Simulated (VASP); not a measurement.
# NiGe2O3 (Amm2) in VASP: single point with PBE

Aim: the single point of NiGe2O3 with PBE.

All numbers are computed with VASP 6.6.1; they aren't measurements. Logs are shortened: lines on timing, memory, paths and dates and some standing lists are left out, and cuts for length are marked.

## Step 1: The cell of the first run

Symmetry: Amm2, No. 38, orthorhombic system. The conventional cell has a = 2.823 Å, b = 7.070 Å, c = 7.557 Å, α = 90.00°, β = 90.00°, γ = 90.00°. Ni (site symmetry mm2) has 3 Ge at 2.26 to 2.52 Å and 2 Ni at 2.82 Å and 4 O at 2.84 Å within 3.0 Å. Within 2.6 Å of Ge (site symmetry mm2) lie 4 O at 1.98 to 2.31 Å and 2 Ni at 2.26 Å. Within 2.6 Å of Ge (site symmetry mm2) lie 5 O at 1.89 to 1.91 Å and 1 Ni at 2.52 Å. Within 2.5 Å of O (site symmetry mm2) lie 3 Ge at 1.89 to 1.98 Å. Within 2.5 Å of O (site symmetry m) lie 3 Ge at 1.91 to 2.31 Å and 1 O at 2.47 Å. O (site symmetry m) has 3 Ge at 1.91 to 2.31 Å and 1 O at 2.47 Å within 2.5 Å.

## Step 2: Single point, PBE

INCAR

```
SYSTEM = NiGe2O3
  PREC = Accurate
  ENCUT = 600
  EDIFF = 1E-6
  ISMEAR = 0
  SIGMA = 0.2
  LREAL = .False.
  LASPH = .True.
  NELM = 120
  ALGO = Normal
  ISIF = 2
  LWAVE = .False.
  LCHARG = .False.
  GGA = PE
  NBANDS = 68
  GGA_COMPAT = .False.
```

KPOINTS

```
regular mesh
0
Gamma
  8 4 2
  0 0 0
```

POSCAR

```
NiGe2O3
1.0
   -2.8226104391      0.0000000000      0.0000000000
    0.0000000000      3.5348354262      3.7783919399
    0.0000000000      7.0696708523     -7.5567838798
Ni Ge O
2 4 6
Direct
    0.5000000000      0.7912180804      0.6043909598
    0.5000000000      0.7912180804      0.1043909598
    1.0000000000      0.0252189801      0.9873905099
    1.0000000000      0.0252189801      0.4873905099
    0.5000000000      0.4581879765      0.7709060118
    0.5000000000      0.4581879765      0.2709060118
    0.5000000000      0.2087172058      0.8956413971
    0.5000000000      0.2087172058      0.3956413971
    1.0000000000      0.3338868422      0.6586140624
    0.0000000000      0.3338868422      0.1586140624
    1.0000000000      0.6827718752      0.8330565789
    1.0000000000      0.6827718752      0.3330565789
```

Potentials or basis: VASP PAW PBE potentials, release 64 (Ni, Ge_d, O).

The run is started by

```sh
cat potpaw_PBE.64/Ni/POTCAR potpaw_PBE.64/Ge_d/POTCAR potpaw_PBE.64/O/POTCAR > POTCAR
mpirun -np 1 vasp_std > vasp.out
```

OUTCAR:

```text
SYSTEM = NiGe2O3
   PREC = Accurate
   ENCUT = 600
   EDIFF = 1E-6
   ISMEAR = 0
   LREAL = .False.
   LASPH = .True.
   NELM = 120
   ISIF = 2
   GGA = PE

 ion  position               nearest neighbor table
   1  0.500  0.791  0.604-   4 2.26   4 2.26   5 2.52
   2  0.500  0.791  0.104-   3 2.26   3 2.26   6 2.52
   3  0.000  0.025  0.987-   7 1.98   7 1.98   2 2.26   2 2.26  11 2.31  10 2.31
   4  0.000  0.025  0.487-   8 1.98   8 1.98   1 2.26   1 2.26  12 2.31   9 2.31
   5  0.500  0.458  0.771-   7 1.89  11 1.91  11 1.91   9 1.91   9 1.91   1 2.52
   6  0.500  0.458  0.271-   8 1.89  12 1.91  12 1.91  10 1.91  10 1.91   2 2.52
   7  0.500  0.209  0.896-   5 1.89   3 1.98   3 1.98
   8  0.500  0.209  0.396-   6 1.89   4 1.98   4 1.98
   9  0.000  0.334  0.659-   5 1.91   5 1.91   4 2.31
  10  0.000  0.334  0.159-   6 1.91   6 1.91   3 2.31
  11  0.000  0.683  0.833-   5 1.91   5 1.91   3 2.31
  12  0.000  0.683  0.333-   6 1.91   6 1.91   4 2.31

  LATTYP: Found a simple monoclinic cell.
 ALAT       =     5.1740996455
 B/A-ratio  =     0.5455268805
 C/A-ratio  =     2.0000000000
 COS(beta)  =    -0.0665333281

  Lattice vectors:

 A1 = (   0.0000000000,   3.5348354262,   3.7783919399)
 A2 = (   2.8226104391,   0.0000000000,   0.0000000000)
 A3 = (   0.0000000000,   7.0696708523,  -7.5567838798)

Analysis of symmetry for initial positions (statically):
=====================================================================
 Subroutine PRICEL returns following result:

  LATTYP: Found a base centered orthorhombic cell.
 ALAT       =     7.0696708523
 B/A-ratio  =     1.0689017972
 C/A-ratio  =     0.3992562735

  Lattice vectors:

 A1 = (   0.0000000000,   3.5348354262,   3.7783919399)
 A2 = (   0.0000000000,   3.5348354261,  -3.7783919399)
 A3 = (  -2.8226104391,   0.0000000000,   0.0000000000)

   2 primitive cells build up your supercell.

 Routine SETGRP: Setting up the symmetry group for a
 simple monoclinic supercell.

 Subroutine GETGRP returns: Found  2 space group operations
 (whereof  2 operations were pure point group operations)
 out of a pool of  4 trial point group operations.

The static configuration has the point symmetry C_1h.

Analysis of symmetry for dynamics (positions and initial velocities):
=====================================================================
 Subroutine PRICEL returns following result:

  LATTYP: Found a base centered orthorhombic cell.
 ALAT       =     7.0696708523
 B/A-ratio  =     1.0689017972
 C/A-ratio  =     0.3992562735

  Lattice vectors:
[... 154 lines left out ...]
   EMIN   =  10.00;   EMAX   =-10.00  energy-range for DOS
   EFERMI =   0.00;   METHOD = LEGACY
   ISMEAR =     0;   SIGMA  =   0.20  broadening in eV -4-tet -1-fermi 0-gaus
   EFERMI_NEDOS =   21; number of points for ismear=-14 and -15
   IALGO  =     38    algorithm
   IMIX   =      4    mixing-type and parameters
     AMIX     =   0.40;   BMIX     =  1.00
     AMIX_MAG =   1.60;   BMIX_MAG =  1.00
  volume/ion in A,a.u.               =      12.57        84.80
  Fermi-wavevector in a.u.,A,eV,Ry     =   1.482581  2.801672 29.906241  2.198047
  Thomas-Fermi vector in A             =   2.596349
   LORBIT       =      0    0 simple, 1 ext, 2 COOP (PROOUT), +10 PAW based schemes
   GGA     = PE    functional components
   LHFCALC =     F    Hartree Fock is set to
   AEXX    =    0.0000 exact exchange contribution
   IVDW    =     0    specifies the selected vdW correction
   LEPSILON=     F    determine dielectric tensor
   LRPA    =     F    only Hartree local field effects (RPA)
 non-spin polarized calculation
 Gauss-broadening in eV      SIGMA  =   0.20
  energy-cutoff  :      600.00
  volume of cell :      150.80
 maximum number of plane-waves:      5067
 NGX is ok and might be reduce to    24
   NGX = 11   NGY = 21   NGZ = 41

 number of electron     111.9999994 magnetization

 Free energy of the ion-electron system (eV)
  ---------------------------------------------------
  ext. energy  EPLUGINS =         0.00000000
  ---------------------------------------------------
  free energy    TOTEN  =       -67.98418942 eV

  energy without entropy =      -67.92550821  energy(sigma->0) =      -67.95484882

 E-fermi :   5.8940     XC(G=0): -11.0040

 val. band max:        5.8651862961   @ k =   0.5000   0.5000  -0.0000
 cond. band min:       5.9054574317   @ k =   0.0000   0.2500   0.5000
 fundamental gap:      0.0402711356
 Fermi energy:         5.8940180846

 k-point     1 :       0.0000    0.0000    0.0000
  band No.  band energies     occupation
      1     -20.3273      2.00000
      2     -20.3257      2.00000
      3     -20.0526      2.00000
      4     -20.0521      2.00000
      5     -20.0498      2.00000
      6     -20.0498      2.00000
[... 1693 lines left out ...]
     67      12.1236      0.00000
     68      12.4014      0.00000

 [... further k-points ...]

------------------------ aborting loop because EDIFF is reached ----------------------------------------

  FORCE on cell =-STRESS in cart. coord.  units (eV):
  Direction    XX          YY          ZZ          XY          YZ          ZX
  --------------------------------------------------------------------------------------
  -------------------------------------------------------------------------------------
  Total        0.4001311     -0.0694459      0.3462568      0.0000000     -0.0000328      0.0000000
  in kB        4.2513391     -0.7378535      3.6789318      0.0000000     -0.0003487      0.0000000
  external PRESSURE =       2.3974724 kB  Pullay stress =       0.0000000 kB

 VOLUME and BASIS-vectors are now :
 -----------------------------------------------------------------------------
  energy-cutoff  :      600.00
  volume of cell :      150.80
      direct lattice vectors                 reciprocal lattice vectors
    -2.822610439  0.000000000  0.000000000    -0.354281975  0.000000000  0.000000000
     0.000000000  3.534835426  3.778391940     0.000000000  0.141449301  0.132331428
     0.000000000  7.069670852 -7.556783880     0.000000000  0.070724650 -0.066165714

 POSITION                                       TOTAL-FORCE (eV/Angst)
 -----------------------------------------------------------------------------------
     -1.41131      7.06967     -1.57772        -0.000000     -0.000002     -0.064323
     -1.41131      3.53484      2.20067        -0.000000     -0.000002     -0.064323
      0.00000      7.06967     -7.36621         0.000000      0.000005      0.045563
      0.00000      3.53484     -3.58782         0.000000      0.000005      0.045563
     -1.41131      7.06967     -4.09436         0.000000      0.000002     -0.007134
     -1.41131      3.53484     -0.31596         0.000000      0.000002     -0.007134
     -1.41131      7.06967     -5.97955         0.000000     -0.000003      0.003330
     -1.41131      3.53484     -2.20116         0.000000     -0.000003      0.003330
      0.00000      5.83642     -3.71545         0.000000     -0.043915      0.011283
      0.00000      2.30158      0.06294         0.000000     -0.043915      0.011283
      0.00000      8.30292     -3.71545         0.000000      0.043913      0.011281
      0.00000      4.76809      0.06294         0.000000      0.043913      0.011281
 -----------------------------------------------------------------------------------
    total drift:                               -0.000000      0.000005     -0.002087

  FREE ENERGIE OF THE ION-ELECTRON SYSTEM (eV)
  ---------------------------------------------------
  free  energy   TOTEN  =       -67.9841894222 eV

  energy  without entropy=      -67.9255082090  energy(sigma->0) =      -67.95484882
```

stdout:

```text
POSCAR found type information on POSCAR NiGeO
 POSCAR found :  3 types and      12 ions
 scaLAPACK will be used
 LDA part: xc-table for (Slater+PW92), standard interpolation
 -----------------------------------------------------------------------------
|                                                                             |
|           W    W    AA    RRRRR   N    N  II  N    N   GGGG   !!!           |
|           W    W   A  A   R    R  NN   N  II  NN   N  G    G  !!!           |
|           W    W  A    A  R    R  N N  N  II  N N  N  G       !!!           |
|           W WW W  AAAAAA  RRRRR   N  N N  II  N  N N  G  GGG   !            |
|           WW  WW  A    A  R   R   N   NN  II  N   NN  G    G                |
|           W    W  A    A  R    R  N    N  II  N    N   GGGG   !!!           |
|                                                                             |
|     Your reciprocal lattice and k-lattice belong to different lattice       |
|     classes:                                                                |
|                                                                             |
|        The reciprocal lattice is simple monoclinic,                         |
|        whereas your k-lattice is base centered orthorhombic.                |
|                                                                             |
|     Results are often still useful ...                                      |
|                                                                             |
 -----------------------------------------------------------------------------

 POSCAR, INCAR and KPOINTS ok, starting setup
 FFT: planning ... GRIDC
 FFT: planning ... GRID_SOFT
 FFT: planning ... GRID
 WAVECAR not read
 entering main loop
```

Run time: 7.9 min. Hardware: 1 thread of Oxide Virtual Turin-like, shared host; peak memory 0.42 GiB.

Results:

| Quantity | Value |
| --- | --- |
| Free energy | -67.9842 eV |
| Pressure | 0.2 GPa |
| Largest force | 0.064 eV/Å |
| Band gap on the k mesh | zero (bands 56 and 57 overlap by 0.37 eV) |

Forces in eV/Å, atoms in the order of the input:
```
Ni   0.000  0.000 -0.064
Ni   0.000  0.000 -0.064
Ge   0.000  0.000  0.046
Ge   0.000  0.000  0.046
Ge   0.000  0.000 -0.007
Ge   0.000  0.000 -0.007
O    0.000  0.000  0.003
O    0.000  0.000  0.003
O    0.000 -0.044  0.011
O    0.000 -0.044  0.011
O    0.000  0.044  0.011
O    0.000  0.044  0.011
```

Stress tensor (GPa, compression positive):
```
 0.43  0.00  0.00
 0.00 -0.07  0.00
 0.00  0.00  0.37
```

Caveat: the run has no spin polarisation; semilocal functionals often make such compounds metallic where correlation or magnetic order opens a gap, which also shifts bond lengths. With open d or f shells a metallic result of PBE can be an artefact of self-interaction; +U or a hybrid may open a gap.

The gap in the log of VASP goes by the Fermi energy; the results here count the filled bands.